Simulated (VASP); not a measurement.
The system is PbSe.

```
CELL_PARAMETERS angstrom
0.00000 3.09082 3.09082
3.09082 0.00000 3.09082
3.09082 3.09082 0.00000
ATOMIC_POSITIONS crystal
Pb 0.00000 0.00000 0.00000
Se 0.50000 0.50000 0.50000
```

- Program: VASP 6.6.1
- Task: relaxation of cell and atoms
- Functional: PBE
- Dispersion: D3(BJ)
- Potentials or basis: VASP PAW PBE potentials, release 64 (Pb_d, Se)
- Cutoff: 500 eV
- k mesh: 10 × 10 × 10
- Occupations: gaussian, width 0.02 eV
- Spin: no spin polarisation

At the start: pressure -1.1 GPa; volume 29.53 Å³/atom.

**Question.** Where does the relaxation end?

**Answer.** Over 3 steps the energy falls by 2.5 meV/atom and the volume is 28.84 Å³/atom (-2.3 %); space group Fm-3m (No. 225, to 0.1 Å) before and after.

Step by step:
| step | energy change (eV) | largest force (eV/Å) | pressure (GPa) | volume (Å³) |
| --- | --- | --- | --- | --- |
| 1 | 0.0000 | 0.0000 | -1.14 | 59.05 |
| 2 | -0.0045 | 0.0000 | 0.37 | 57.28 |
| 3 | -0.0050 | 0.0000 | 0.00 | 57.69 |

Final structure:
```
Pb Se
1.0
     0.00000    3.06676    3.06676
     3.06676    0.00000    3.06676
     3.06676    3.06676    0.00000
Pb Se
1 1
Direct
  0.00000 0.00000 0.00000
  0.50000 0.50000 0.50000
```

The PBE+D3(BJ) cell relaxation behind this (2 atoms in its input) needed 33 s of wall time on one MPI rank of Intel Xeon 8481C. Command: `mpirun -np 1 vasp_std > vasp.out`. The host was shared, so the time is rough.
